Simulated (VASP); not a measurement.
# NbTe (P1) in VASP: further runs

NbTe is run at these levels: PBE; tasks: single point.

Program: VASP 6.6.1. These are calculated values, not measurements. Logs are shortened: lines on timing, memory, paths and dates and some standing lists are left out, and cuts for length are marked.

### 1 The cell of the first run

The typed cell holds 2 atoms: a = 3.703 Å, b = 3.703 Å, c = 3.694 Å, α = 90.00°, β = 90.00°, γ = 120.00°.

### 2 Single point, PBE

The input, INCAR:

```
SYSTEM = NbTe
  ALGO = Normal
  EDIFF = 1E-7
  ENCUT = 520
  GGA = PE
  ISIF = 2
  ISMEAR = -1
  LASPH = .True.
  LCHARG = .False.
  LREAL = .False.
  LWAVE = .False.
  NBANDS = 16
  NELM = 100
  PREC = Accurate
  SIGMA = 0.05
```

The input, KPOINTS:

```
k-points
0
Gamma
  6 6 5
  0 0 0
```

The input, POSCAR:

```
NbTe
1.0
    3.7029700000      0.0000000000      0.0000000000
   -1.8514900000      3.2068700000      0.0000000000
    0.0000000000      0.0000000000      3.6942100000
Nb Te
1 1
Direct
    0.0207000000      0.0233400000      0.5054400000
    0.7004400000      0.3317300000      0.9915500000
```

Potentials or basis: VASP PAW PBE potentials, release 64 (Nb_sv, Te).

Run with:

```console
> cat potpaw_PBE.64/Nb_sv/POTCAR potpaw_PBE.64/Te/POTCAR > POTCAR
> mpirun -np 1 vasp_std > vasp.out
```

OUTCAR:

```text
SYSTEM = NbTe
   EDIFF = 1E-7
   ENCUT = 520
   GGA = PE
   ISIF = 2
   ISMEAR = -1
   LASPH = .True.
   LREAL = .False.
   NELM = 100
   PREC = Accurate

 ion  position               nearest neighbor table
   1  0.021  0.023  0.505-   2 2.70   2 2.77   2 2.83   2 2.86   2 2.89   2 2.92
   2  0.700  0.332  0.992-   1 2.70   1 2.77   1 2.83   1 2.86   1 2.89   1 2.92

  LATTYP: Found a hexagonal cell.
 ALAT       =     3.7029700000
 C/A-ratio  =     0.9976343314

  Lattice vectors:

 A1 = (   3.7029700000,   0.0000000000,   0.0000000000)
 A2 = (  -1.8514900000,   3.2068700000,   0.0000000000)
 A3 = (   0.0000000000,   0.0000000000,   3.6942100000)

Analysis of symmetry for initial positions (statically):
=====================================================================
 Subroutine PRICEL returns:
 Original cell was already a primitive cell.

 Routine SETGRP: Setting up the symmetry group for a
 hexagonal supercell.

 Subroutine GETGRP returns: Found  1 space group operations
 (whereof  1 operations were pure point group operations)
 out of a pool of 24 trial point group operations.

The static configuration has the point symmetry C_1 .

Analysis of symmetry for dynamics (positions and initial velocities):
=====================================================================
 Subroutine PRICEL returns:
 Original cell was already a primitive cell.

 Routine SETGRP: Setting up the symmetry group for a
 hexagonal supercell.

 Subroutine GETGRP returns: Found  1 space group operations
 (whereof  1 operations were pure point group operations)
 out of a pool of 24 trial point group operations.

The dynamic configuration has the point symmetry C_1 .

 Subroutine INISYM returns: Found  1 space group operations
 (whereof  1 operations are pure point group operations),
 and found     1 'primitive' translations

----------------------------------------------------------------------------------------

                                     Primitive cell

  volume of cell :      43.8685

  direct lattice vectors                    reciprocal lattice vectors
     3.702970000  0.000000000  0.000000000     0.270053498  0.155915690  0.000000000
    -1.851490000  3.206870000  0.000000000     0.000000000  0.311830539  0.000000000
     0.000000000  0.000000000  3.694210000     0.000000000  0.000000000  0.270693870

  length of vectors
     3.702970000  3.702975887  3.694210000     0.311831035  0.311830539  0.270693870

  position of ions in fractional coordinates (direct lattice)
     0.020700000  0.023340000  0.505440000
     0.700440000  0.331730000  0.991550000

  ion indices of the primitive-cell ions
   primitive index   ion index
                 1           1
                 2           2

----------------------------------------------------------------------------------------

 KPOINTS: k-points

Automatic generation of k-mesh.
 Grid dimensions read from file:
 generate k-points for:    6    6    5

 Generating k-lattice:

  Cartesian coordinates                     Fractional coordinates (reciprocal lattice)
     0.045008916  0.025985948  0.000000000     0.166666667  0.000000000  0.000000000
     0.000000000  0.051971756  0.000000000     0.000000000  0.166666667  0.000000000
     0.000000000  0.000000000  0.054138774     0.000000000  0.000000000  0.200000000

  Length of vectors
     0.051971839  0.051971756  0.054138774

  Shift w.r.t. Gamma in fractional coordinates (k-lattice)
     0.000000000  0.000000000  0.000000000

 Subroutine IBZKPT returns following result:
 ===========================================

 Found     92 irreducible k-points:

 Following reciprocal coordinates:
            Coordinates               Weight
  0.000000  0.000000  0.000000      1.000000
  0.166667  0.000000  0.000000      2.000000
  0.000000  0.166667  0.000000      2.000000
 -0.166667  0.166667  0.000000      2.000000
  0.333333 -0.000000  0.000000      2.000000
  0.000000  0.333333  0.000000      2.000000
[... 16 lines left out ...]
  0.000000  0.166667  0.200000      2.000000
 -0.166667  0.166667  0.200000      2.000000
 [... further k-points ...]
   k-points           NKPTS =     92   k-points in BZ     NKDIM =     92   number of bands    NBANDS=     16
   number of dos      NEDOS =    301   number of ions     NIONS =      2
   total plane-waves  NPLWV =  21952
   dimension x,y,z NGX =    28 NGY =   28 NGZ =   28
   dimension x,y,z NGXF=    56 NGYF=   56 NGZF=   56
   ions per type =               1   1
   NGX,Y,Z   is equivalent  to a cutoff of  12.57, 12.57, 12.60 a.u.
   NGXF,Y,Z  is equivalent  to a cutoff of  25.14, 25.14, 25.20 a.u.
 SYSTEM =  NbTe
   PREC   = accura    normal or accurate (medium, high low for compatibility)
   ISTART =      0    job   : 0-new  1-cont  2-samecut
   ICHARG =      2    charge: 1-file 2-atom 10-const
   ISPIN  =      1    spin polarized calculation?
   LNONCOLLINEAR =      F non collinear calculations
   LSORBIT =      F    spin-orbit coupling
   LASPH  =      T    aspherical Exc in radial PAW
   ENCUT  =  520.0 eV  38.22 Ry    6.18 a.u.   6.89  6.89  6.87*2*pi/ulx,y,z
   NELM   =    100;   NELMIN=  2; NELMDL= -5     # of ELM steps
   EDIFF  = 0.1E-06   stopping-criterion for ELM
   LREAL  =      F    real-space projection
   EDIFFG = 0.1E-05   stopping-criterion for IOM
   NSW    =      0    number of steps for IOM
   IBRION =     -1    ionic relax: 0-MD 1-quasi-New 2-CG
   NFREE  =      0    steps in history (QN), initial steepest desc. (CG)
   ISIF   =      2    stress and relaxation
   ISYM   =      2    0-nonsym 1-usesym 2-fastsym
   POTIM  = 0.5000    time-step for ionic-motion
   TEBEG  =    0.0;   TEEND  =   0.0 temperature during run
   PSTRESS=    0.0 pullay stress
   NELECT =      19.0000    total number of electrons
   NUPDOWN=      -1.0000    fix difference up-down
   EMIN   =  10.00;   EMAX   =-10.00  energy-range for DOS
   EFERMI =   0.00;   METHOD = LEGACY
   ISMEAR =    -1;   SIGMA  =   0.05  broadening in eV -4-tet -1-fermi 0-gaus
   EFERMI_NEDOS =   21; number of points for ismear=-14 and -15
   IALGO  =     38    algorithm
   IMIX   =      4    mixing-type and parameters
     AMIX     =   0.40;   BMIX     =  1.00
     AMIX_MAG =   1.60;   BMIX_MAG =  1.00
  volume/ion in A,a.u.               =      21.93       148.02
  Fermi-wavevector in a.u.,A,eV,Ry     =   1.238630  2.340672 20.874122  1.534205
  Thomas-Fermi vector in A             =   2.373147
   LORBIT       =      0    0 simple, 1 ext, 2 COOP (PROOUT), +10 PAW based schemes
   GGA     = PE    functional components
[... 5 lines left out ...]
 non-spin polarized calculation
  energy-cutoff  :      520.00
  volume of cell :       43.87
 maximum number of plane-waves:      1194
   NGX = 13   NGY = 13   NGZ = 13

 number of electron      18.9999999 magnetization

 Free energy of the ion-electron system (eV)
  ---------------------------------------------------
  ext. energy  EPLUGINS =         0.00000000
  ---------------------------------------------------
  free energy    TOTEN  =       -13.54230494 eV

  energy without entropy =      -13.52939090  energy(sigma->0) =      -13.53584792

 E-fermi :  11.1158     XC(G=0): -11.2722

 val. band max:       11.1030095170   @ k =   0.3333  -0.0000   0.2000
 cond. band min:      11.1298019795   @ k =  -0.3333   0.3333   0.2000
 fundamental gap:      0.0267924625
 Fermi energy:        11.1157708706

 k-point     1 :       0.0000    0.0000    0.0000
  band No.  band energies     occupation
      1     -44.5390      2.00000
      2     -20.7377      2.00000
      3     -20.5753      2.00000
      4     -20.5165      2.00000
      5      -3.2168      2.00000
      6       7.7955      2.00000
[... 8 lines left out ...]
     15      16.8950      0.00000
     16      17.7004      0.00000

 k-point     2 :       0.1667    0.0000    0.0000
  band No.  band energies     occupation
      1     -44.5368      2.00000
      2     -20.7322      2.00000
      3     -20.5951      2.00000
      4     -20.5379      2.00000
      5      -2.8915      2.00000
      6       6.6414      2.00000
[... 8 lines left out ...]
     15      16.9292      0.00000
     16      18.8737      0.00000

 k-point     3 :       0.0000    0.1667    0.0000
  band No.  band energies     occupation
      1     -44.5368      2.00000
      2     -20.7324      2.00000
      3     -20.5902      2.00000
      4     -20.5424      2.00000
      5      -2.8952      2.00000
      6       6.6433      2.00000
[... 8 lines left out ...]
     15      16.8419      0.00000
     16      18.9606      0.00000

 k-point     4 :      -0.1667    0.1667    0.0000
  band No.  band energies     occupation
      1     -44.5367      2.00000
      2     -20.7317      2.00000
      3     -20.6098      2.00000
      4     -20.5248      2.00000
      5      -2.8789      2.00000
      6       6.6426      2.00000
[... 8 lines left out ...]
     15      17.2351      0.00000
     16      19.1092      0.00000

 k-point     5 :       0.3333   -0.0000    0.0000
  band No.  band energies     occupation
      1     -44.5324      2.00000
      2     -20.7212      2.00000
      3     -20.6484      2.00000
      4     -20.5663      2.00000
      5      -2.0986      2.00000
      6       4.8073      2.00000
[... 8 lines left out ...]
     15      17.8174      0.00000
     16      19.7269      0.00000

 k-point     6 :       0.0000    0.3333    0.0000
  band No.  band energies     occupation
      1     -44.5324      2.00000
      2     -20.7218      2.00000
      3     -20.6373      2.00000
      4     -20.5763      2.00000
      5      -2.1140      2.00000
      6       4.8302      2.00000
[... 8 lines left out ...]
     15      17.8452      0.00000
     16      19.7567      0.00000
[... 267 lines left out ...]
 k-point    21 :       0.0000    0.0000    0.2000
  band No.  band energies     occupation
      1     -44.5372      2.00000
      2     -20.7774      2.00000
      3     -20.5710      2.00000
      4     -20.5138      2.00000
      5      -2.8351      2.00000
      6       5.9474      2.00000
[... 8 lines left out ...]
     15      18.2394      0.00000
     16      18.3313      0.00000

 k-point    22 :       0.1667    0.0000    0.2000
  band No.  band energies     occupation
      1     -44.5350      2.00000
      2     -20.7707      2.00000
      3     -20.5903      2.00000
      4     -20.5344      2.00000
      5      -2.5522      2.00000
      6       6.0852      2.00000
[... 8 lines left out ...]
     15      17.0194      0.00000
     16      19.0330      0.00000

 k-point    23 :       0.0000    0.1667    0.2000
  band No.  band energies     occupation
      1     -44.5350      2.00000
      2     -20.7710      2.00000
      3     -20.5854      2.00000
      4     -20.5388      2.00000
      5      -2.5528      2.00000
      6       6.0682      2.00000
[... 8 lines left out ...]
     15      16.9918      0.00000
     16      19.0802      0.00000

 k-point    24 :      -0.1667    0.1667    0.2000
  band No.  band energies     occupation
      1     -44.5349      2.00000
      2     -20.7702      2.00000
      3     -20.6044      2.00000
      4     -20.5216      2.00000
      5      -2.5470      2.00000
      6       6.0491      2.00000
[... 8 lines left out ...]
     15      17.2574      0.00000
     16      18.9268      0.00000

 [... further k-points ...]
[... 5 lines left out ...]
  --------------------------------------------------------------------------------------
  -------------------------------------------------------------------------------------
  Total        0.4453049     -0.5936905      0.2653638     -0.6249960      0.1576176     -0.2111633
  in kB       16.2635347    -21.6829105      9.6916830    -22.8262554      5.7565491     -7.7121574
  external PRESSURE =       1.4241024 kB  Pullay stress =       0.0000000 kB

 VOLUME and BASIS-vectors are now :
 -----------------------------------------------------------------------------
  energy-cutoff  :      520.00
  volume of cell :       43.87
      direct lattice vectors                 reciprocal lattice vectors
     3.702970000  0.000000000  0.000000000     0.270053498  0.155915690  0.000000000
    -1.851490000  3.206870000  0.000000000     0.000000000  0.311830539  0.000000000
     0.000000000  0.000000000  3.694210000     0.000000000  0.000000000  0.270693870

 POSITION                                       TOTAL-FORCE (eV/Angst)
 -----------------------------------------------------------------------------------
      0.03344      0.07485      1.86720         0.994300     -0.775373     -0.525876
      1.97951      1.06381      3.66299        -0.994300      0.775373      0.525876
 -----------------------------------------------------------------------------------
    total drift:                               -0.000109      0.000143     -0.000031

  FREE ENERGIE OF THE ION-ELECTRON SYSTEM (eV)
  ---------------------------------------------------
  free  energy   TOTEN  =       -13.5423049426 eV

  energy  without entropy=      -13.5293908999  energy(sigma->0) =      -13.53584792
```

It took 2.1 min on 1 thread of AMD EPYC 7R13, shared host; peak memory 0.18 GiB.

What came out:

| Property | Result |
| --- | --- |
| Free energy | -13.5423 eV |
| Pressure | 0.1 GPa |
| Largest force | 1.366 eV/Å |

Forces on the atoms (eV/Å):
```
Nb   0.994 -0.775 -0.526
Te  -0.994  0.775  0.526
```

Stress tensor (GPa, compression positive):
```
 1.63 -2.28 -0.77
-2.28 -2.17  0.58
-0.77  0.58  0.97
```

Caveat: spin-orbit coupling is left out, which moves the levels of the heavy elements; forces of over 1 eV/Å act on the atoms, so gaps and moduli don't describe the material at rest.

### 3 Single point, PBE

The input, INCAR:

```
SYSTEM = NbTe
PREC     = Accurate       ! precision mode
ENCUT    = 520            ! plane-wave cutoff, eV
EDIFF    = 1E-6           ! SCF threshold, eV
ISMEAR   = -1             ! smearing method
SIGMA    = 0.05           ! smearing width, eV
LREAL    = .False.        ! projectors in reciprocal space
LASPH    = .True.         ! aspherical terms in the spheres
NELM     = 60             ! most SCF steps
ALGO     = Normal         ! electronic algorithm
ISIF     = 2              ! what is computed and relaxed
LWAVE    = .False.        ! write WAVECAR
LCHARG   = .True.         ! write CHGCAR
GGA      = PE             ! functional
LELF     = .True.         ! ELF
LVHAR    = .True.       
NBANDS   = 16             ! bands
```

The input, KPOINTS:

```
Automatic mesh
0
Gamma
  6 6 5
  0 0 0
```

POSCAR, as its differences from that of step 2:

```diff
@@ -9,2 +9,2 @@
     0.0207000000      0.0233400000      0.5054400000
-    0.7004400000      0.3317300000      0.9915500000
+    0.6998163372      0.3304826778      0.9915500000
```

Potentials or basis: VASP PAW PBE potentials, release 64 (Nb_sv, Te).

Run with:

```console
> cat potpaw_PBE.64/Nb_sv/POTCAR potpaw_PBE.64/Te/POTCAR > POTCAR
> mpirun -np 1 vasp_std > vasp.out
```

Wall time 1.8 min (1 thread of AMD EPYC 7R13, shared host); peak memory 0.18 GiB.

It converged, with:

```
Free energy   : -13.5391 eV
Pressure      : 0.2 GPa
Largest force : 1.390 eV/Å
```

Forces on the atoms (eV/Å):
```
Nb   0.999 -0.809 -0.527
Te  -0.999  0.809  0.527
```

Stress tensor (GPa, compression positive):
```
 1.74 -2.29 -0.78
-2.29 -2.24  0.60
-0.78  0.60  1.02
```

Levels at points of the mesh, in eV from the Fermi level:
```csv
k point,band 8,band 9,band 10,band 11,band 12,band 13
"(0.00, 0.00, 0.00)",-3.02,-2.38,-0.05,0.18,1.88,2.68
"(0.50, 0.00, 0.00)",-3.19,-2.22,-0.29,1.15,1.47,2.79
"(0.00, 0.50, 0.00)",-3.12,-2.35,-0.34,1.17,1.49,2.60
"(0.50, 0.50, 0.00)",-2.75,-2.54,-0.15,1.09,1.32,3.32
```

Caveat: spin-orbit coupling is left out, which moves the levels of the heavy elements; forces of over 1 eV/Å act on the atoms, so gaps and moduli don't describe the material at rest.
